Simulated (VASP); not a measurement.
# Cu (I4/mmm) in VASP: a series of runs

The runs below take Cu through single point, with r2SCAN.

Program: VASP 6.6.1. These are calculated values, not measurements. Logs are shortened: lines on timing, memory, paths and dates and some standing lists are left out, and cuts for length are marked.

## (1) The cell of the first run

The structure is tetragonal, space group I4/mmm (No. 139). The conventional cell has a = 2.480 Å, b = 2.480 Å, c = 3.669 Å, α = 90.00°, β = 90.00°, γ = 90.00°. Within 3.3 Å of Cu (site symmetry 4/mmm) lie 12 Cu at 2.48 to 2.54 Å.

## (2) Single point, r2SCAN (strain -0.030 along x and y, +0.015 along z)

Contents of POSCAR:

```
Cu
1.0
    0.0000000000      1.7532750000      1.8346125000
    1.7532750000      0.0000000000      1.8346125000
    1.7532750000      1.7532750000      0.0000000000
Cu
1
Direct
    0.0000000000      0.0000000000      0.0000000000
```

Contents of INCAR.step1:

```
PREC = Accurate ; ENCUT = 520
ISMEAR = 0 ; SIGMA = 0.15
LREAL = F ; LASPH = T
NELM = 80 ; NBANDS = 12
GGA = PE ; ALGO = Normal
EDIFF = 1E-4 ; LWAVE = T
LCHARG = F
```

Contents of INCAR.step2:

```
PREC = Accurate ; ENCUT = 520
EDIFF = 1E-6 ; ISMEAR = 0
SIGMA = 0.15 ; LREAL = F
LASPH = T ; NELM = 80
ALGO = Normal ; ISIF = 2
LWAVE = F ; LCHARG = F
METAGGA = R2SCAN ; LMIXTAU = T
NBANDS = 12 ; ISTART = 1
```

Contents of KPOINTS:

```
Automatic mesh
0
Gamma
  22 22 22
```

Potentials or basis: VASP PAW PBE potentials, release 64 (Cu).

Run with:

```sh
$ cat potpaw_PBE.64/Cu/POTCAR > POTCAR
$ cp INCAR.step1 INCAR
$ mpirun -np 1 vasp_std > vasp.out
$ cp INCAR.step2 INCAR
$ mpirun -np 1 vasp_std > vasp.out
```

OUTCAR:

```text
PREC = Accurate
   ENCUT = 520
   EDIFF = 1E-6
   ISMEAR = 0
   LREAL = F
   LASPH = T
   NELM = 80
   ISIF = 2
   METAGGA = R2SCAN
   ISTART = 1

 ion  position               nearest neighbor table
   1  0.000  0.000  0.000-

  LATTYP: Found a body centered tetragonal cell.
 ALAT       =     2.4795052836
 C/A-ratio  =     1.4798214081

  Lattice vectors:

 A1 = (  -1.7532750000,   0.0000000000,   1.8346125000)
 A2 = (   1.7532750000,   0.0000000000,   1.8346125000)
 A3 = (   0.0000000000,   1.7532750000,  -1.8346125000)

Analysis of symmetry for initial positions (statically):
=====================================================================
 Subroutine PRICEL returns:
 Original cell was already a primitive cell.

 Routine SETGRP: Setting up the symmetry group for a
 body centered tetragonal supercell.

 Subroutine GETGRP returns: Found 16 space group operations
 (whereof 16 operations were pure point group operations)
 out of a pool of 16 trial point group operations.

The static configuration has the point symmetry D_4h.

Analysis of symmetry for dynamics (positions and initial velocities):
=====================================================================
 Subroutine PRICEL returns:
 Original cell was already a primitive cell.

 Routine SETGRP: Setting up the symmetry group for a
 body centered tetragonal supercell.

 Subroutine GETGRP returns: Found 16 space group operations
 (whereof 16 operations were pure point group operations)
 out of a pool of 16 trial point group operations.

The dynamic configuration has the point symmetry D_4h.

 Subroutine INISYM returns: Found 16 space group operations
 (whereof 16 operations are pure point group operations),
 and found     1 'primitive' translations

----------------------------------------------------------------------------------------

                                     Primitive cell

  volume of cell :      11.2791

  direct lattice vectors                    reciprocal lattice vectors
     0.000000000  1.753275000  1.834612500    -0.285180591  0.285180591  0.272537116
     1.753275000  0.000000000  1.834612500     0.285180591 -0.285180591  0.272537116
     1.753275000  1.753275000  0.000000000     0.285180591  0.285180591 -0.272537116

  length of vectors
     2.537671423  2.537671423  2.479505284     0.486757042  0.486757042  0.486757042

  position of ions in fractional coordinates (direct lattice)
     0.000000000  0.000000000  0.000000000

  ion indices of the primitive-cell ions
   primitive index   ion index
                 1           1

----------------------------------------------------------------------------------------

 KPOINTS: Automatic mesh

Automatic generation of k-mesh.
 Grid dimensions read from file:
 generate k-points for:   22   22   22

 Generating k-lattice:

  Cartesian coordinates                     Fractional coordinates (reciprocal lattice)
    -0.012962754  0.012962754  0.012388051     0.045454545  0.000000000  0.000000000
     0.012962754 -0.012962754  0.012388051     0.000000000  0.045454545  0.000000000
     0.012962754  0.012962754 -0.012388051     0.000000000  0.000000000  0.045454545

  Length of vectors
     0.022125320  0.022125320  0.022125320

  Shift w.r.t. Gamma in fractional coordinates (k-lattice)
     0.000000000  0.000000000  0.000000000

 Subroutine IBZKPT returns following result:
 ===========================================

 Found    834 irreducible k-points:

 Following reciprocal coordinates:
            Coordinates               Weight
  0.000000  0.000000  0.000000      1.000000
  0.045455  0.000000  0.000000      8.000000
  0.090909  0.000000  0.000000      8.000000
  0.136364  0.000000  0.000000      8.000000
  0.181818  0.000000  0.000000      8.000000
  0.227273 -0.000000  0.000000      8.000000
[... 16 lines left out ...]
  0.500000  0.045455  0.000000      8.000000
 -0.454545  0.045455  0.000000      8.000000
 [... further k-points ...]
   k-points           NKPTS =    834   k-points in BZ     NKDIM =    834   number of bands    NBANDS=     12
   number of dos      NEDOS =    301   number of ions     NIONS =      1
   total plane-waves  NPLWV =   7200
   dimension x,y,z NGX =    20 NGY =   20 NGZ =   18
   dimension x,y,z NGXF=    40 NGYF=   40 NGZF=   36
   ions per type =               1
   NGX,Y,Z   is equivalent  to a cutoff of  13.10, 13.10, 12.07 a.u.
   NGXF,Y,Z  is equivalent  to a cutoff of  26.20, 26.20, 24.14 a.u.
 SYSTEM =  unknown system
   PREC   = accura    normal or accurate (medium, high low for compatibility)
   ISTART =      1    job   : 0-new  1-cont  2-samecut
   ICHARG =      0    charge: 1-file 2-atom 10-const
   ISPIN  =      1    spin polarized calculation?
   LNONCOLLINEAR =      F non collinear calculations
   LSORBIT =      F    spin-orbit coupling
   LASPH  =      T    aspherical Exc in radial PAW
   ENCUT  =  520.0 eV  38.22 Ry    6.18 a.u.   4.72  4.72  4.61*2*pi/ulx,y,z
   NELM   =     80;   NELMIN=  2; NELMDL=  0     # of ELM steps
   EDIFF  = 0.1E-05   stopping-criterion for ELM
   LREAL  =      F    real-space projection
   EDIFFG = 0.1E-04   stopping-criterion for IOM
   NSW    =      0    number of steps for IOM
   IBRION =     -1    ionic relax: 0-MD 1-quasi-New 2-CG
   NFREE  =      0    steps in history (QN), initial steepest desc. (CG)
   ISIF   =      2    stress and relaxation
   ISYM   =      2    0-nonsym 1-usesym 2-fastsym
   POTIM  = 0.5000    time-step for ionic-motion
   TEBEG  =    0.0;   TEEND  =   0.0 temperature during run
   PSTRESS=    0.0 pullay stress
   NELECT =      11.0000    total number of electrons
   NUPDOWN=      -1.0000    fix difference up-down
   EMIN   =  10.00;   EMAX   =-10.00  energy-range for DOS
   EFERMI =   0.00;   METHOD = LEGACY
   ISMEAR =     0;   SIGMA  =   0.15  broadening in eV -4-tet -1-fermi 0-gaus
   EFERMI_NEDOS =   21; number of points for ismear=-14 and -15
   IALGO  =     38    algorithm
   IMIX   =      4    mixing-type and parameters
     AMIX     =   0.40;   BMIX     =  1.00
     AMIX_MAG =   1.60;   BMIX_MAG =  1.00
  volume/ion in A,a.u.               =      11.28        76.12
  Fermi-wavevector in a.u.,A,eV,Ry     =   1.623482  3.067937 35.860809  2.635695
  Thomas-Fermi vector in A             =   2.716925
   LORBIT       =      0    0 simple, 1 ext, 2 COOP (PROOUT), +10 PAW based schemes
   METAGGA = R2SCAN    functional components
   LHFCALC =     F    Hartree Fock is set to
   AEXX    =    0.0000 exact exchange contribution
   IVDW    =     0    specifies the selected vdW correction
   LEPSILON=     F    determine dielectric tensor
   LRPA    =     F    only Hartree local field effects (RPA)
 non-spin polarized calculation
 Gauss-broadening in eV      SIGMA  =   0.15
  energy-cutoff  :      520.00
  volume of cell :       11.28
 maximum number of plane-waves:       319
   NGX =  9   NGY =  9   NGZ =  9

 number of electron      11.0000000 magnetization

 Free energy of the ion-electron system (eV)
  ---------------------------------------------------
  ext. energy  EPLUGINS =         0.00000000
  ---------------------------------------------------
  free energy    TOTEN  =       -10.82368745 eV

  energy without entropy =      -10.82121605  energy(sigma->0) =      -10.82245175

 E-fermi :   7.9841     XC(G=0): -14.0564

 val. band max:        7.9815447501   @ k =   0.5000   0.1364   0.3182
 cond. band min:       7.9999507908   @ k =  -0.1818   0.3182   0.1364
 fundamental gap:      0.0184060407
 Fermi energy:         7.9840579903

 k-point     1 :       0.0000    0.0000    0.0000
  band No.  band energies     occupation
      1      -2.0595      2.00000
      2       4.5333      2.00000
      3       4.7785      2.00000
      4       4.7788      2.00000
      5       5.4435      2.00000
      6       5.6844      2.00000
      7      31.7852      0.00000
      8      34.9738      0.00000
      9      35.2561      0.00000
     10      35.2564      0.00000
     11      37.5643      0.00000
     12      37.5644      0.00000

 k-point     2 :       0.0455    0.0000    0.0000
  band No.  band energies     occupation
      1      -1.9785      2.00000
      2       4.5394      2.00000
      3       4.7700      2.00000
      4       4.7943      2.00000
      5       5.4393      2.00000
      6       5.6760      2.00000
      7      31.4244      0.00000
      8      33.8897      0.00000
      9      34.7767      0.00000
     10      34.9768      0.00000
     11      37.9641      0.00000
     12      38.0391      0.00000

 k-point     3 :       0.0909    0.0000    0.0000
  band No.  band energies     occupation
      1      -1.7372      2.00000
      2       4.5434      2.00000
      3       4.7568      2.00000
      4       4.8372      2.00000
      5       5.4314      2.00000
      6       5.6542      2.00000
      7      29.8440      0.00000
      8      32.9006      0.00000
      9      34.1674      0.00000
     10      34.4345      0.00000
     11      38.8340      0.00000
     12      38.8520      0.00000
[... 286 lines left out ...]
 k-point    23 :       0.5000    0.0455    0.0000
  band No.  band energies     occupation
      1       2.5080      2.00000
      2       4.4991      2.00000
      3       4.7868      2.00000
      4       5.8864      2.00000
      5       6.1569      2.00000
      6       7.1581      2.00000
      7      12.3083      0.00000
      8      28.7219      0.00000
      9      31.5243      0.00000
     10      31.9186      0.00000
     11      34.9827      0.00000
     12      36.2571      0.00000

 k-point    24 :      -0.4545    0.0455    0.0000
  band No.  band energies     occupation
      1       2.4988      2.00000
      2       4.5095      2.00000
      3       4.7855      2.00000
      4       5.8606      2.00000
      5       6.1269      2.00000
      6       7.0943      2.00000
      7      12.4602      0.00000
      8      28.4841      0.00000
      9      31.5900      0.00000
     10      32.4341      0.00000
     11      35.2354      0.00000
     12      35.8388      0.00000

 [... further k-points ...]

------------------------ aborting loop because EDIFF is reached ----------------------------------------

  FORCE on cell =-STRESS in cart. coord.  units (eV):
  Direction    XX          YY          ZZ          XY          YZ          ZX
  --------------------------------------------------------------------------------------
  -------------------------------------------------------------------------------------
  Total        0.2978563      0.2978563      0.0626678      0.0000000     -0.0000000      0.0000000
  in kB       42.3099957     42.3099957      8.9018622      0.0000000     -0.0000000      0.0000000
  external PRESSURE =      31.1739512 kB  Pullay stress =       0.0000000 kB

 VOLUME and BASIS-vectors are now :
 -----------------------------------------------------------------------------
  energy-cutoff  :      520.00
  volume of cell :       11.28
      direct lattice vectors                 reciprocal lattice vectors
     0.000000000  1.753275000  1.834612500    -0.285180591  0.285180591  0.272537116
     1.753275000  0.000000000  1.834612500     0.285180591 -0.285180591  0.272537116
     1.753275000  1.753275000  0.000000000     0.285180591  0.285180591 -0.272537116

 POSITION                                       TOTAL-FORCE (eV/Angst)
 -----------------------------------------------------------------------------------
      0.00000      0.00000      0.00000        -0.000000      0.000000      0.000000
 -----------------------------------------------------------------------------------
    total drift:                                0.000000     -0.000000     -0.000000

  FREE ENERGIE OF THE ION-ELECTRON SYSTEM (eV)
  ---------------------------------------------------
  free  energy   TOTEN  =       -10.8236874502 eV

  energy  without entropy=      -10.8212160516  energy(sigma->0) =      -10.82245175
```

Wall time 8.2 min (1 thread of Intel Xeon 8259CL, shared host); peak memory 0.22 GiB.

Results:

```yaml
Free_energy: -10.8237 eV
Pressure: 3.1 GPa
Band_gap_on_the_k_mesh: zero (an odd number of electrons rules out a gap without spin polarisation)
```

Levels at points of the mesh, in eV from the Fermi level:
| k point | band 3 | band 4 | band 5 | band 6 | band 7 | band 8 | band 9 | band 10 |
| --- | --- | --- | --- | --- | --- | --- | --- | --- |
| (0.00, 0.00, 0.00) | -3.21 | -3.21 | -2.54 | -2.30 | 23.80 | 26.99 | 27.27 | 27.27 |
| (0.50, 0.00, 0.00) | -3.22 | -1.83 | -1.74 | -1.19 | 4.22 | 21.64 | 23.75 | 24.70 |
| (0.50, 0.50, 0.00) | -1.81 | -1.63 | -1.63 | 0.87 | 6.95 | 14.91 | 14.91 | 19.26 |
| (0.50, 0.00, 0.50) | -1.83 | -1.70 | -1.53 | 1.91 | 8.18 | 13.75 | 13.80 | 18.31 |

Caveat: the cell differs from its parent crystal (strain -0.030 along x and y, +0.015 along z); the cell stands under pressure; the PAW data sets were made with another functional, which shifts forces and pressure a little.

## (3) Single point, r2SCAN (strain -0.030 along x and y, +0.030 along z)

Contents of POSCAR:

```
Cu
1.0
    0.0000000000      1.7532750000      1.8617250000
    1.7532750000      0.0000000000      1.8617250000
    1.7532750000      1.7532750000      0.0000000000
Cu
1
Direct
    0.0000000000      0.0000000000      0.0000000000
```

Contents of INCAR.step1:

```
ALGO = Normal ; EDIFF = 1E-4
ENCUT = 520 ; GGA = PE
ISMEAR = 0 ; LASPH = True
LCHARG = False ; LREAL = False
LWAVE = True ; NBANDS = 12
NELM = 80 ; PREC = Accurate
SIGMA = 0.15
```

Contents of INCAR.step2:

```
ALGO = Normal ; EDIFF = 1E-6
ENCUT = 520 ; ISIF = 2
ISMEAR = 0 ; ISTART = 1
LASPH = True ; LCHARG = False
LMIXTAU = True ; LREAL = False
LWAVE = False ; METAGGA = R2SCAN
NBANDS = 12 ; NELM = 80
PREC = Accurate ; SIGMA = 0.15
```

Contents of KPOINTS:

```
k-points
0
Gamma
  22 22 22
```

Potentials or basis: VASP PAW PBE potentials, release 64 (Cu).

Run with:

```sh
$ cat potpaw_PBE.64/Cu/POTCAR > POTCAR
$ cp INCAR.step1 INCAR
$ mpirun -np 1 vasp_std > vasp.out
$ cp INCAR.step2 INCAR
$ mpirun -np 1 vasp_std > vasp.out
```

It took 7.9 min on 1 thread of Intel Xeon 8259CL, shared host; peak memory 0.22 GiB.

The run converged. Its results:

* Free energy: -10.8231 eV
* Pressure: 0.7 GPa
* Band gap on the k mesh: zero (an odd number of electrons rules out a gap without spin polarisation)

Stress tensor (GPa, compression positive):
```
 2.18  0.00  0.00
 0.00  2.18  0.00
 0.00  0.00 -2.33
```

Levels at points of the mesh, in eV from the Fermi level:
| k point | band 3 | band 4 | band 5 | band 6 | band 7 | band 8 | band 9 | band 10 |
| --- | --- | --- | --- | --- | --- | --- | --- | --- |
| (0.00, 0.00, 0.00) | -3.13 | -3.13 | -2.56 | -2.24 | 23.71 | 26.72 | 27.06 | 27.06 |
| (0.50, 0.00, 0.00) | -3.14 | -1.83 | -1.72 | -1.14 | 4.14 | 21.13 | 23.70 | 24.72 |
| (0.50, 0.50, 0.00) | -1.79 | -1.63 | -1.63 | 0.68 | 6.59 | 15.04 | 15.04 | 19.31 |
| (0.50, 0.00, 0.50) | -1.82 | -1.72 | -1.50 | 2.03 | 8.20 | 13.51 | 13.60 | 18.06 |

Caveat: the cell differs from its parent crystal (strain -0.030 along x and y, +0.030 along z); the PAW data sets were made with another functional, which shifts forces and pressure a little.

## (4) Single point, r2SCAN (strain +0.000 along x and y, -0.030 along z)

Contents of POSCAR:

```
Cu
1.0
    0.0000000000      1.8075000000      1.7532750000
    1.8075000000      0.0000000000      1.7532750000
    1.8075000000      1.8075000000      0.0000000000
Cu
1
Direct
    0.0000000000      0.0000000000      0.0000000000
```

Contents of INCAR.step1:

```
  PREC = Accurate
  ENCUT = 520
  ISMEAR = 0
  SIGMA = 0.15
  LREAL = F
  LASPH = T
  NELM = 100
  NBANDS = 12
  GGA = PE
  ALGO = Normal
  EDIFF = 1E-4
  LWAVE = T
  LCHARG = F
```

Contents of INCAR.step2:

```
  PREC = Accurate
  ENCUT = 520
  EDIFF = 1E-7
  ISMEAR = 0
  SIGMA = 0.15
  LREAL = F
  LASPH = T
  NELM = 100
  ALGO = Normal
  ISIF = 2
  LWAVE = F
  LCHARG = F
  METAGGA = R2SCAN
  LMIXTAU = T
  NBANDS = 12
  ISTART = 1
```

Contents of KPOINTS:

```
Automatic mesh
0
Gamma
  22 22 22
```

Run with:

```sh
$ cat potpaw_PBE.64/Cu/POTCAR > POTCAR
$ cp INCAR.step1 INCAR
$ mpirun -np 1 vasp_std > vasp.out
$ cp INCAR.step2 INCAR
$ mpirun -np 1 vasp_std > vasp.out
```

It took 10 min on 1 thread of Intel Xeon 8259CL, shared host; peak memory 0.23 GiB.

The run converged. Its results:

```
Free energy            : -10.8279 eV
Pressure               : 0.4 GPa
Band gap on the k mesh : zero (an odd number of electrons rules out a gap without spin polarisation)
```

Stress tensor (GPa, compression positive):
```
-0.16  0.00  0.00
 0.00 -0.16  0.00
 0.00  0.00  1.53
```

Levels at points of the mesh, in eV from the Fermi level:
```
           k point  band 4  band 5  band 6  band 7  band 8  band 9
(0.00, 0.00, 0.00)   -3.13   -2.45   -2.31   23.65   26.86   26.86
(0.50, 0.00, 0.00)   -1.79   -1.73   -1.14    4.14   21.94   23.12
(0.50, 0.50, 0.00)   -1.59   -1.59    2.05    8.21   13.50   13.50
(0.50, 0.00, 0.50)   -1.66   -1.56    1.33    7.38   14.26   14.29
```

Caveat: the cell differs from its parent crystal (strain +0.000 along x and y, -0.030 along z); the PAW data sets were made with another functional, which shifts forces and pressure a little.

## (5) The runs side by side

```csv
cell,gap on the mesh (eV),pressure (GPa)
"a = 2.538, b = 2.538, c = 2.480 Å, angles 60.8, 60.8, 58.5°, 1 atom",none,3.1
"a = 2.557, b = 2.557, c = 2.480 Å, angles 61.0, 61.0, 58.0°, 1 atom",none,0.7
"a = 2.518, b = 2.518, c = 2.556 Å, angles 59.5, 59.5, 61.0°, 1 atom",none,0.4
```

Alike in all rows: task single point; level r2SCAN; potentials or basis VASP PAW PBE potentials, release 64 (Cu); no spin polarisation; k mesh 22 × 22 × 22; cutoff (eV) 520; smearing gaussian 0.15 eV.

Caveats: the PAW data sets were made with another functional, which shifts forces and pressure a little; the cell stands under pressure (at least some runs).

Total energies depend on the potentials used, so only differences within one code and one set of settings carry meaning.

The gap in the log of VASP goes by the Fermi energy; the results here count the filled bands.